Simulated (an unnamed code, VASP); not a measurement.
## Two plane-wave programs on InSb2As3

File INCAR:

```
PREC = Accurate ; ENCUT = 600
EDIFF = 1E-6 ; ISMEAR = 0
SIGMA = 0.1 ; LREAL = False
LASPH = True ; NELM = 100
ALGO = Normal ; ISIF = 3
LWAVE = False ; LCHARG = False
GGA = PE ; IBRION = 2
NSW = 100 ; EDIFFG = -0.01
```

KPOINTS

```
Automatic mesh
0
Gamma
  10 10 4
```

The input POSCAR:

```
InSb2As3
1.0
    3.9055311672      0.0000000000      0.0000000000
    0.0000000000      3.9055311672      0.0000000000
    0.0000000000      0.0000000000     10.7593028454
In Sb As
1 2 3
Direct
    0.0000000000      0.0000000000      0.0000000000
    0.0000000000      0.0000000000      0.2807381254
    0.0000000000      0.0000000000      0.7192618746
    0.5000000000      0.0000000000      0.5000000000
    0.0000000000      0.5000000000      0.5000000000
    0.5000000000      0.5000000000      0.0000000000
```

Input for the unnamed code:

```yaml
crystal:
  lattice:
    - [3.9055311672, 0.0, 0.0]
    - [0.0, 3.9055311672, 0.0]
    - [0.0, 0.0, 10.7593028454]
  atoms:
    - { symbol: In, position: [0.0, 0.0, 0.0] }
    - { symbol: Sb, position: [0.0, 0.0, 0.2807381254] }
    - { symbol: Sb, position: [0.0, 0.0, 0.7192618746] }
    - { symbol: As, position: [0.5, 0.0, 0.5] }
    - { symbol: As, position: [0.0, 0.5, 0.5] }
    - { symbol: As, position: [0.5, 0.5, 0.0] }
basis:
  ecutwfc: 420
kpoints:
  mp_grid: { grid: [10, 10, 4] }
hamiltonian:
  xc: pbe
scf:
  occupations: { method: gaussian, width: 0.1 }
output:
  forces: true
  stress: true
  eigenvalues: true
  write_density: true
  write_potential: true
  elf: true
  volumetric_format: npy
relax:
  adjacent_minimum: "off"
  f_tol: 0.01
  max_steps: 80
  cell: { stress_tol: 0.05 }
```

Alike in both runs: task relaxation of cell and atoms; functional PBE; k mesh 10 × 10 × 4; occupations gaussian, width 0.1 eV; no spin polarisation.

|  | VASP | unnamed code |
| --- | --- | --- |
| version | VASP 6.6.1 | unnamed code |
| potentials or method | VASP PAW PBE potentials, release 64 (In_d, Sb, As) | scalar-relativistic, plane waves, PAW |
| plane-wave cutoff (eV) | 600 | 420 |
| valence electrons in the cell | 38 | 88 |

|  | VASP | unnamed code | unnamed code less VASP |
| --- | --- | --- | --- |
| gap on the k mesh at the Fermi level, each at its own relaxed structure (eV) | none | none | - |
| relaxed volume (Å³/atom) | 27.73 | 27.72 | -0.005 |
| relaxed length of the cell vector where the two differ most in proportion (Å) | 10.581 | 10.596 | +0.0149 |

A gap of «none» marks a metal or a gap that the smearing closes. VASP's potentials hold 38 valence electrons a cell and the unnamed code's 88, so a difference there can come from the potentials and not from the codes.

Neither program's run includes spin-orbit coupling.

Run times:

- unnamed code: 196 s of wall time on 1 thread of an Arm Neoverse V2, started by `dft run input.yaml --threads 1 --pin off --max-ram 2560MiB --backend cpu --events-out ev --progress --plain --runs-dir out`.

Each run was timed once on a host shared with other jobs, which can slow it. The unnamed code's time covers its whole relaxation, of 6 steps. The unnamed code was a development build. These times show the scale of the cost.
